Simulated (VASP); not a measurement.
Wanted: the native input for a VASP 6.6.1 run.

| Property | Result |
| --- | --- |
| Task | single point |
| Functional | PBE |
| Potentials or basis | VASP PAW PBE potentials, release 64 (Co_sv, Sn_d) |
| Cutoff | 690 eV |
| k mesh | 6 × 6 × 4 |
| Occupations | gaussian, width 0.1 eV |
| Spin | collinear spin, ferromagnetic start |
| Starting moments | [-3.0, -3.0, 0.0] μB |
| Dipole correction | no |
| Further INCAR settings | ALGO = Normal; EDIFF = 1e-06; NBANDS = 35 |

The structure of Co2Sn lies in POSCAR:

```
Co2Sn
1.0
    2.9724298420      0.0000000000      0.0000000000
   -1.4862149210      2.5741997541      0.0000000000
    0.0000000000      0.0000000000      6.2718362031
Co Sn
2 1
Direct
    0.6666666667      0.3333333333      0.6767454900
    0.6666666667      0.3333333333      0.3232545100
    0.0000000000      0.0000000000      0.0000000000
```

The cell was generated, and may not be a known phase.

The input as run:

INCAR

```
SYSTEM = Co2Sn
ALGO     = Normal         ! electronic algorithm
EDIFF    = 1E-6           ! SCF threshold, eV
ENCUT    = 690            ! plane-wave cutoff, eV
GGA      = PE             ! functional
GGA_COMPAT= .False.      
ISIF     = 2              ! what is computed and relaxed
ISMEAR   = 0              ! smearing method
ISPIN    = 2              ! spin polarisation
LASPH    = .True.         ! aspherical terms in the spheres
LCHARG   = .True.         ! write CHGCAR
LELF     = .True.         ! ELF
LMAXMIX  = 4              ! l up to which the mixer works
LORBIT   = 11             ! projections on sites
LREAL    = .False.        ! projectors in reciprocal space
LVHAR    = .True.       
LWAVE    = .False.        ! write WAVECAR
MAGMOM   = -3 -3 0        ! initial moments
NBANDS   = 35             ! bands
NELM     = 200            ! most SCF steps
PREC     = Accurate       ! precision mode
SIGMA    = 0.1            ! smearing width, eV
```

KPOINTS

```
k-points
0
Gamma
  6 6 4
  0 0 0
```

Potentials or basis: VASP PAW PBE potentials, release 64 (Co_sv, Sn_d).

Launch:

```bash
$ cat potpaw_PBE.64/Co_sv/POTCAR potpaw_PBE.64/Sn_d/POTCAR > POTCAR
$ mpirun -np 1 vasp_std > vasp.out
```

It gave:

```json
{
 "Pressure": "-0.4 GPa",
 "Largest force": "0.004 eV/Å",
 "Net moment": "-2.72 μB per cell",
 "Site moments": "Co -1.44; Sn +0.07 μB",
 "Valence electrons inside the program's atomic spheres": "Co 15.04; Sn 12.55"
}
```

Caveat: the k points lie up to 0.41 Å⁻¹ apart.

Wall time 2.5 min on 1 thread of Intel(R) Xeon(R) Platinum 8259CL CPU @ 2.50GHz (Skylake/Cascade Lake) (shared host), peak memory 0.27 GiB.
